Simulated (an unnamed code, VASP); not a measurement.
# HgTe: VASP beside the unnamed code

```
CELL_PARAMETERS angstrom
0.00000 3.07712 3.07712
3.07712 0.00000 3.07712
3.07712 3.07712 0.00000
ATOMIC_POSITIONS crystal
Hg 0.00000 0.00000 0.00000
Te 0.50000 0.50000 0.45125
```

Alike in both runs: task single point; functional PBE; k mesh 8 × 8 × 8; occupations gaussian, width 0.15 eV; no spin polarisation.

```csv
,VASP,unnamed code
version,VASP 6.6.1,unnamed code
potentials or method,"VASP PAW PBE potentials, release 64 (Hg, Te), cutoff 500 eV","scalar-relativistic, plane waves, PAW"
valence electrons in the cell,18,36
```

```tsv
	VASP	unnamed code	unnamed code less VASP
gap on the k mesh at the Fermi level (eV)	none	none	-
pressure (GPa)	0.6	0.5	-0.11
traceless stress, the component that is largest in VASP (GPa)	-0.78	-0.77	+0.009
rms of the force components (eV/Å)	0.184	0.180	-0.0034
```

Atom by atom the forces differ by 0.003 eV/Å (rms over components). A gap of «none» marks a metal or a gap that the smearing closes. VASP's potentials hold 18 valence electrons a cell and the unnamed code's 36, so a difference there can come from the potentials and not from the codes.

Spin-orbit coupling is off throughout.

Cost of the runs:

|  | VASP | unnamed code |
| --- | --- | --- |
| wall time | not given | 8.2 s |
| run on | 1 core | 1 thread |
| processor | Intel Xeon 6975P-C (Granite Rapids) | Arm Neoverse V2 |
| launch command | `mpirun -np 1 vasp_std > vasp.out` | `dft run input.yaml --threads 1 --pin off --max-ram 2560MiB --backend cpu --events-out ev --progress --plain --runs-dir out` |

Each time is that of a single run on a shared host, so it is rough. A run may also have computed things that aren't shown. The unnamed code was a development build. These times show the scale of the cost.
